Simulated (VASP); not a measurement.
# Zn48CO48 (a cell with a defect) in VASP: single point with PBE

Aim: the single point of Zn48CO48 (a cell with a defect) with PBE.

Program: VASP 6.6.1. These are calculated values, not measurements. Logs are shortened: lines on timing, memory, paths and dates and some standing lists are left out, and cuts for length are marked.

## (1) The cell of the first run

The cell holds a defect, 97 atoms: a = 11.362 Å, b = 11.362 Å, c = 10.588 Å, α = 90.00°, β = 90.00°, γ = 120.00°.

## (2) Single point, PBE

The input, INCAR:

```
PREC = Accurate
ENCUT = 520
EDIFF = 1E-6
ISMEAR = -1
SIGMA = 0.01
LREAL = Auto
LASPH = T
NELM = 120
ALGO = Normal
ISIF = 2
LWAVE = F
LCHARG = T
GGA = PE
LELF = T
LVHAR = T
NBANDS = 488
GGA_COMPAT = F
```

The input, KPOINTS:

```
regular mesh
0
Gamma
  1 1 1
```

The input, POSCAR:

```
Zn48CO48
1.0
    9.8397449800      5.6809794100      0.0000000000
   -9.8397449800      5.6809794100      0.0000000000
    0.0000000000      0.0000000000     10.5880969600
Zn O C
48 48 1
Direct
   -0.0037612260      0.1614440718      0.2558064976
    0.1603429942     -0.0040537461      0.2516382321
    0.3289393517      0.3285039746      0.2520926102
    0.0336760709      0.3336817119      0.0162081062
    0.1647444494      0.1603716735      0.0020954663
    0.3138130338     -0.0212309137      0.0044160910
   -0.0001813654      0.1678517496      0.7488427835
    0.1626315110     -0.0012975343      0.7490687921
    0.3320189069      0.3321119987      0.7504535546
   -0.0015763257      0.3311425615      0.5020918320
    0.1644452798      0.1645740433      0.5012518321
    0.3256788310     -0.0054322910      0.4989512299
    0.0078767642      0.6749440524      0.2624337509
    0.1659449002      0.4972910892      0.2565791577
    0.3326716144      0.8293341814      0.2525350882
   -0.0020415309      0.8342066663     -0.0006796311
    0.1880777034      0.6697490282      0.0047067948
    0.3414072609      0.4991324868      0.0016034987
    0.0017321584      0.6678268604      0.7489283513
    0.1669879372      0.4997840622      0.7495595318
    0.3318545368      0.8337569753      0.7485073125
   -0.0043074764      0.8336889368      0.5042609659
    0.1673437644      0.6647456798      0.5034611054
    0.3316562732      0.4967593327      0.5013418389
    0.4900767055      0.1583718690      0.2527390909
    0.6631120519     -0.0041908114      0.2524501816
    0.8256471679      0.3245932270      0.2576024767
    0.4799222779      0.3083134605      0.0008630446
    0.6386085533      0.1508583108      0.0076177995
    0.8351818316      0.0069078249      0.0038171165
    0.4898388784      0.1599980130      0.7528613527
    0.6655169829      0.0004841987      0.7508353985
    0.8259819787      0.3339338606      0.7174972074
    0.4946194740      0.3278293790      0.5002984030
    0.6567487174      0.1590822627      0.5005310227
    0.8302439254     -0.0005602283      0.5011212138
    0.4950928214      0.6626885267      0.2491490218
    0.6590466706      0.4929890133      0.2504655945
    0.8307086054      0.8311284334      0.2499764604
    0.5072227323      0.8365052500     -0.0005026399
    0.6715305567      0.6861263618      0.0045715486
    0.9055358248      0.5385804812      0.0373859440
    0.4963355164      0.6680424055      0.7477967977
    0.6664721415      0.5089948895      0.7104425874
    0.8324815968      0.8382447543      0.7500926777
    0.4966112715      0.8313975903      0.5010543462
    0.6629737066      0.6707440299      0.4916613457
    0.8327947399      0.5014739580      0.4904919193
   -0.0021597961      0.1658829736      0.4428421857
    0.1609092956     -0.0026147595      0.4396934612
    0.3308008932      0.3305878795      0.4406002342
   -0.0053605735      0.3306173412      0.1933566540
    0.1615918919      0.1631660181      0.1903529981
    0.3247505587     -0.0086408053      0.1923607243
    0.0010861630      0.1684444638      0.9386799193
    0.1612314429     -0.0030050290      0.9377193123
    0.3283250435      0.3281034930      0.9401283382
   -0.0045510213      0.3344775823      0.6950532308
    0.1654588983      0.1670885137      0.6902164787
    0.3265603146     -0.0036256817      0.6870717210
    0.0017260523      0.6690727176      0.4465893180
    0.1637951928      0.4965786142      0.4434666605
    0.3305423962      0.8305751724      0.4400957054
   -0.0049785299      0.8281276143      0.1880858295
    0.1640574588      0.6611629234      0.1918786735
    0.3290246302      0.4948150042      0.1894750310
    0.0292572552      0.6831420879      0.9370577203
    0.1709207646      0.4982069906      0.9396902047
    0.3417067542      0.8317442511      0.9369204908
   -0.0048620918      0.8312627282      0.6924033684
    0.1665416376      0.6648313809      0.6911224017
    0.3325920299      0.4984203113      0.6906348731
    0.4935266340      0.1621733310      0.4407799643
    0.6632146646     -0.0023944557      0.4406045787
    0.8279586594      0.3283426622      0.4466767747
    0.4932871489      0.3257413432      0.1911818533
    0.6607558939      0.1629089467      0.1921169600
    0.8304183259     -0.0017385050      0.1914543291
    0.4737789528      0.1376113990      0.9391437420
    0.6713252423      0.0087603066      0.9404725927
    0.7493817629      0.3693836016      0.9506911429
    0.5008534523      0.3334199463      0.6920762086
    0.6595642232      0.1651717354      0.6925815874
    0.8324867418      0.0039565292      0.6899050913
    0.4938291621      0.6645520826      0.4373098412
    0.6618831746      0.4985771130      0.4416183586
    0.8318522900      0.8344505280      0.4379787055
    0.4985045380      0.8304578566      0.1879014716
    0.6632916408      0.6614156776      0.1891087707
    0.8366484155      0.5001223158      0.2052212979
    0.5022617498      0.6661811403      0.9378044079
    0.7339893811      0.5542365518      0.9258366293
    0.8367367361      0.8427499001      0.9394488960
    0.4994705340      0.8355249751      0.6898390738
    0.6652671647      0.6754935476      0.6833661448
    0.8344290395      0.5047829961      0.6832575322
    0.6711180311      0.4249082965     -0.0514455055
```

Potentials or basis: VASP PAW PBE potentials, release 64 (Zn, O, C).

Command:

```console
cat potpaw_PBE.64/Zn/POTCAR potpaw_PBE.64/O/POTCAR potpaw_PBE.64/C/POTCAR > POTCAR
mpirun -np 1 vasp_gam > vasp.out
```

OUTCAR:

```text
PREC = Accurate
   ENCUT = 520
   EDIFF = 1E-6
   ISMEAR = -1
   LREAL = Auto
   LASPH = T
   NELM = 120
   ISIF = 2
   GGA = PE

 ion  position               nearest neighbor table
   1  0.996  0.161  0.256-  49 1.98  78 1.99  53 1.99  52 2.04
   2  0.160  0.996  0.252-  50 1.99  54 2.00  53 2.00  64 2.01
   3  0.329  0.329  0.252-  76 1.99  51 2.00  53 2.00  66 2.00
   4  0.034  0.334  0.016-  55 1.91  68 1.92  52 1.92   5 3.01  18 3.03
   5  0.165  0.160  0.002-  56 1.96  57 1.99  53 1.99  55 2.02   4 3.01
   6  0.314  0.979  0.004-  79 1.94  56 1.98  69 1.98  54 1.99
   7  1.000  0.168  0.749-  84 1.98  59 1.99  58 2.00  55 2.01
   8  0.163  0.999  0.749-  60 1.99  70 2.00  59 2.00  56 2.00
   9  0.332  0.332  0.750-  59 1.99  72 1.99  82 2.01  57 2.01
  10  0.998  0.331  0.502-  49 1.98  62 1.98  75 2.01  58 2.04  33 3.02
  11  0.164  0.165  0.501-  50 1.99  51 1.99  49 2.00  59 2.00
  12  0.326  0.995  0.499-  50 1.99  63 1.99  60 1.99  73 2.00
  13  0.008  0.675  0.262-  61 1.95  64 1.98  65 2.00  90 2.06  42 2.76
  14  0.166  0.497  0.257-  62 1.98  65 1.99  66 2.00  52 2.03
  15  0.333  0.829  0.253-  63 1.99  54 1.99  88 2.00  65 2.02
  16  0.998  0.834  0.999-  56 1.96  93 1.99  64 2.00  67 2.03  42 3.00
  17  0.188  0.670  0.005-  69 1.93  68 1.98  65 2.00  67 2.02  42 2.80
  18  0.341  0.499  0.002-  91 1.98  57 1.98  66 1.99  68 2.04   4 3.03
  19  0.002  0.668  0.749-  71 1.99  70 1.99  96 2.00  67 2.01
  20  0.167  0.500  0.750-  71 1.98  72 1.99  58 2.00  68 2.01
  21  0.332  0.834  0.749-  60 1.99  94 1.99  71 1.99  69 2.00
  22  0.996  0.834  0.504-  50 1.99  70 1.99  87 1.99  61 2.00
  23  0.167  0.665  0.503-  63 1.99  71 1.99  62 1.99  61 2.00
  24  0.332  0.497  0.501-  51 1.99  85 1.99  62 2.00  72 2.00
  25  0.490  0.158  0.253-  73 1.99  76 1.99  54 1.99  77 2.02
  26  0.663  0.996  0.252-  74 1.99  78 1.99  88 2.00  77 2.02
  27  0.826  0.325  0.258-  77 1.98  75 2.00  52 2.01  90 2.01
  28  0.480  0.308  0.001-  57 1.95  97 1.98  79 2.01  76 2.02
  29  0.639  0.151  0.008-  79 1.94  80 1.96  77 1.97  81 2.23
  30  0.835  0.007  0.004-  55 1.98  78 1.99  80 1.99  93 1.99
  31  0.490  0.160  0.753-  60 1.98  79 1.99  83 2.00  82 2.02
  32  0.666  0.000  0.751-  84 1.99  94 1.99  83 2.00  80 2.01
  33  0.826  0.334  0.717-  83 1.92  96 1.93  58 1.94  35 3.02  10 3.02  48 3.04
  34  0.495  0.328  0.500-  73 1.98  51 1.98  86 2.02  82 2.03  44 3.00
  35  0.657  0.159  0.501-  73 1.98  74 1.98  75 2.02  83 2.03  33 3.02
  36  0.830  0.999  0.501-  74 1.99  49 2.00  87 2.00  84 2.00
  37  0.495  0.663  0.249-  85 1.99  88 2.00  66 2.00  89 2.02
  38  0.659  0.493  0.250-  76 1.99  89 2.00  86 2.02  90 2.04
  39  0.831  0.831  0.250-  87 1.99  64 1.99  78 2.00  89 2.02
  40  0.507  0.837  0.999-  69 1.97  88 2.00  80 2.01  91 2.02
  41  0.672  0.686  0.005-  91 1.95  93 1.96  89 1.97  92 2.12
  42  0.906  0.539  0.037-  67 1.87  90 1.90  81 2.07  92 2.36  97 2.49  13 2.76  17 2.80  16 3.00

  43  0.496  0.668  0.748-  94 1.98  72 1.99  95 2.00  91 2.01
  44  0.666  0.509  0.710-  95 1.92  82 1.95  96 1.95  92 2.38  47 2.97  34 3.00  48 3.03
  45  0.832  0.838  0.750-  70 1.99  84 1.99  95 2.00  93 2.01
  46  0.497  0.831  0.501-  63 1.99  74 2.00  85 2.00  94 2.00
  47  0.663  0.671  0.492-  85 1.97  87 1.97  86 2.02  95 2.03  44 2.97
  48  0.833  0.501  0.490-  61 1.97  86 1.99  75 1.99  96 2.04  44 3.03  33 3.04
  49  0.998  0.166  0.443-  10 1.98   1 1.98  36 2.00  11 2.00
  50  0.161  0.997  0.440-  11 1.99  22 1.99  12 1.99   2 1.99
  51  0.331  0.331  0.441-  34 1.98  24 1.99  11 1.99   3 2.00
  52  0.995  0.331  0.193-   4 1.92  27 2.01  14 2.03   1 2.04
  53  0.162  0.163  0.190-   1 1.99   5 1.99   3 2.00   2 2.00
  54  0.325  0.991  0.192-  15 1.99  25 1.99   6 1.99   2 2.00
[... 24 lines left out ...]
  79  0.474  0.138  0.939-   6 1.94  29 1.94  31 1.99  28 2.01
  80  0.671  0.009  0.940-  29 1.96  30 1.99  32 2.01  40 2.01
  81  0.749  0.369  0.951-  97 1.32  42 2.07  29 2.23
  82  0.501  0.333  0.692-  44 1.95   9 2.01  31 2.02  34 2.03
  83  0.660  0.165  0.693-  33 1.92  32 2.00  31 2.00  35 2.03
  84  0.832  0.004  0.690-   7 1.98  32 1.99  45 1.99  36 2.00
  85  0.494  0.665  0.437-  47 1.97  37 1.99  24 1.99  46 2.00
[... 310 lines left out ...]
   LNONCOLLINEAR =      F non collinear calculations
   LSORBIT =      F    spin-orbit coupling
   LASPH  =      T    aspherical Exc in radial PAW
   ENCUT  =  520.0 eV  38.22 Ry    6.18 a.u.  21.13 21.13 19.69*2*pi/ulx,y,z
   NELM   =    120;   NELMIN=  2; NELMDL= -5     # of ELM steps
   EDIFF  = 0.1E-05   stopping-criterion for ELM
   LREAL  =      T    real-space projection
   EDIFFG = 0.1E-04   stopping-criterion for IOM
   NSW    =      0    number of steps for IOM
   IBRION =     -1    ionic relax: 0-MD 1-quasi-New 2-CG
   NFREE  =      0    steps in history (QN), initial steepest desc. (CG)
   ISIF   =      2    stress and relaxation
   ISYM   =      2    0-nonsym 1-usesym 2-fastsym
   POTIM  = 0.5000    time-step for ionic-motion
   TEBEG  =    0.0;   TEEND  =   0.0 temperature during run
   PSTRESS=    0.0 pullay stress
   NELECT =     868.0000    total number of electrons
   NUPDOWN=      -1.0000    fix difference up-down
   EMIN   =  10.00;   EMAX   =-10.00  energy-range for DOS
   EFERMI =   0.00;   METHOD = LEGACY
   ISMEAR =    -1;   SIGMA  =   0.01  broadening in eV -4-tet -1-fermi 0-gaus
   EFERMI_NEDOS =   21; number of points for ismear=-14 and -15
   IALGO  =     38    algorithm
   IMIX   =      4    mixing-type and parameters
     AMIX     =   0.40;   BMIX     =  1.00
     AMIX_MAG =   1.60;   BMIX_MAG =  1.00
  volume/ion in A,a.u.               =      12.20        82.35
  Fermi-wavevector in a.u.,A,eV,Ry     =   1.476261  2.789728 29.651801  2.179346
  Thomas-Fermi vector in A             =   2.590809
   LORBIT       =      0    0 simple, 1 ext, 2 COOP (PROOUT), +10 PAW based schemes
   GGA     = PE    functional components
   LHFCALC =     F    Hartree Fock is set to
   AEXX    =    0.0000 exact exchange contribution
   IVDW    =     0    specifies the selected vdW correction
   LEPSILON=     F    determine dielectric tensor
   LRPA    =     F    only Hartree local field effects (RPA)
 non-spin polarized calculation
  energy-cutoff  :      520.00
  volume of cell :     1183.74
 maximum number of plane-waves:     15968
 NGX is ok and might be reduce to    90
   NGX = 43   NGY = 43   NGZ = 39

 number of electron     868.0000075 magnetization

 Free energy of the ion-electron system (eV)
  ---------------------------------------------------
  ext. energy  EPLUGINS =         0.00000000
  ---------------------------------------------------
  free energy    TOTEN  =      -433.71963237 eV

  energy without entropy =     -433.71963237  energy(sigma->0) =     -433.71963237

 E-fermi :   2.1767     XC(G=0): -10.7717

 val. band max:        1.8385278843   @ k =   0.0000   0.0000   0.0000
 cond. band min:       3.8057514917   @ k =   0.0000   0.0000   0.0000
 fundamental gap:      1.9672236074
 Fermi energy:         2.1766771591

 k-point     1 :       0.0000    0.0000    0.0000
  band No.  band energies     occupation
      1     -21.2004      2.00000
      2     -18.7110      2.00000
      3     -16.9202      2.00000
      4     -16.6817      2.00000
      5     -16.6746      2.00000
      6     -16.6325      2.00000
[... 438 lines left out ...]
    445       5.6004      0.00000
    446       5.7625      0.00000
 [bands above 446 left out]

------------------------ aborting loop because EDIFF is reached ----------------------------------------

  FORCE on cell =-STRESS in cart. coord.  units (eV):
  Direction    XX          YY          ZZ          XY          YZ          ZX
  --------------------------------------------------------------------------------------
  -------------------------------------------------------------------------------------
  Total       23.2690581     31.7450783     25.2626659      1.2880966     -1.0735618      0.8537076
  in kB       31.4944786     42.9667022     34.1928103      1.7434282     -1.4530570      1.1554862
  external PRESSURE =      36.2179970 kB  Pullay stress =       0.0000000 kB

 VOLUME and BASIS-vectors are now :
 -----------------------------------------------------------------------------
  energy-cutoff  :      520.00
  volume of cell :     1183.74
      direct lattice vectors                 reciprocal lattice vectors
     9.839744980  5.680979410  0.000000000     0.050814325  0.088012993  0.000000000
    -9.839744980  5.680979410  0.000000000    -0.050814325  0.088012993  0.000000000
     0.000000000  0.000000000 10.588096960     0.000000000  0.000000000  0.094445678

 POSITION                                       TOTAL-FORCE (eV/Angst)
 -----------------------------------------------------------------------------------
      8.21417      6.57677      2.70850        -0.009852     -0.001296     -0.003324
     -8.22212      6.56886      2.66437        -0.010388      0.014583      0.009032
      0.00428      3.73492      2.66918        -0.043545     -0.010549      0.016236
     -2.95198      2.08695      0.17161        -0.021523     -0.008921     -0.004678
      0.04303      1.84698      0.02219        -0.030309     -0.004257     -0.003172
     -6.54300      7.34313      0.04676        -0.003423     -0.082366      0.041669
[... 89 lines left out ...]
      3.24363      7.60804      7.23440         0.008808      0.050116     -0.024967
      2.42264      6.22650     10.04339         0.110492     -0.346883     -0.157199
 -----------------------------------------------------------------------------------
    total drift:                                0.001699     -0.038678     -0.020117

  FREE ENERGIE OF THE ION-ELECTRON SYSTEM (eV)
  ---------------------------------------------------
  free  energy   TOTEN  =      -433.7196323658 eV

  energy  without entropy=     -433.7196323658  energy(sigma->0) =     -433.71963237
```

It took 22 min on 1 thread of Intel Xeon Platinum 8559C (Emerald Rapids), shared host; peak memory 1.2 GiB.

Results:

| Item | Value |
| --- | --- |
| Free energy | -433.7196 eV |
| Pressure | 3.6 GPa |
| Largest force | 0.397 eV/Å |
| Band gap on the k mesh | 1.97 eV |

Forces in eV/Å, atoms in the order of the input:
```
Zn  -0.010 -0.001 -0.003
Zn  -0.010  0.015  0.009
Zn  -0.044 -0.011  0.016
Zn  -0.022 -0.009 -0.005
Zn  -0.030 -0.004 -0.003
Zn  -0.003 -0.082  0.042
Zn  -0.003 -0.018  0.002
Zn   0.001  0.008 -0.005
Zn  -0.005  0.001 -0.008
Zn  -0.005  0.001  0.010
Zn  -0.008  0.000  0.010
Zn   0.008  0.013  0.005
Zn   0.000  0.020 -0.019
Zn  -0.011  0.006 -0.005
Zn   0.012  0.011  0.005
Zn  -0.016 -0.015  0.003
Zn  -0.033 -0.038  0.002
Zn  -0.042  0.006 -0.007
Zn  -0.009 -0.008 -0.001
Zn  -0.005 -0.006 -0.003
Zn   0.011  0.006  0.001
Zn  -0.001  0.003  0.001
Zn  -0.007  0.004  0.005
Zn  -0.012  0.012  0.005
Zn   0.015  0.018  0.002
Zn  -0.004  0.009 -0.003
Zn   0.008  0.019 -0.006
Zn  -0.087  0.040  0.087
Zn   0.026  0.100 -0.020
Zn   0.007 -0.038 -0.003
Zn  -0.019  0.034 -0.063
Zn  -0.005  0.000 -0.004
Zn   0.001  0.023  0.065
Zn  -0.013  0.015 -0.038
Zn   0.009  0.026  0.001
Zn   0.010 -0.009  0.000
Zn   0.017  0.017  0.003
Zn   0.012  0.017 -0.004
Zn  -0.001 -0.012  0.000
Zn   0.018  0.003  0.004
Zn   0.098 -0.065 -0.031
Zn  -0.068 -0.082 -0.009
Zn   0.029  0.001  0.007
Zn   0.081 -0.053  0.126
Zn   0.018 -0.030  0.000
Zn   0.016  0.007  0.002
Zn   0.044 -0.017  0.041
Zn   0.001  0.002 -0.013
O    0.003 -0.006  0.005
O    0.000  0.013  0.004
O   -0.028 -0.010  0.004
O   -0.006  0.002  0.024
O   -0.009  0.003 -0.008
O   -0.002  0.020 -0.005
O    0.003 -0.044 -0.023
O   -0.002  0.023 -0.012
O   -0.047 -0.003 -0.015
O    0.026  0.006  0.006
O   -0.006 -0.009  0.009
O    0.009  0.009  0.012
O   -0.001  0.028  0.009
O   -0.010  0.008  0.005
O    0.003  0.007  0.009
O   -0.009  0.016 -0.005
O   -0.011  0.017 -0.015
O   -0.014  0.008 -0.002
O   -0.050  0.024 -0.045
O   -0.030  0.014 -0.025
O   -0.014  0.021 -0.012
O   -0.002  0.011 -0.001
O   -0.002  0.009  0.013
O   -0.008  0.001  0.004
O    0.009  0.002 -0.002
O    0.007  0.001 -0.002
O    0.011  0.006 -0.007
O   -0.017  0.000  0.045
O    0.002  0.014 -0.002
O    0.002 -0.007 -0.005
O   -0.113  0.311 -0.082
O   -0.007 -0.002 -0.014
O    0.269  0.015 -0.105
O   -0.022 -0.051 -0.051
O    0.007 -0.013 -0.010
O    0.009 -0.022  0.001
O    0.011  0.004  0.008
O    0.001  0.002 -0.016
O    0.007 -0.003  0.009
O    0.003  0.004  0.002
O    0.011 -0.002  0.000
O   -0.011 -0.001  0.075
O    0.000 -0.004 -0.010
O   -0.126 -0.030  0.188
O    0.015 -0.018 -0.013
O    0.013  0.001  0.002
O    0.034 -0.020  0.034
O    0.009  0.050 -0.025
C    0.110 -0.347 -0.157
```

Caveat: the k points lie up to 0.64 Å⁻¹ apart.
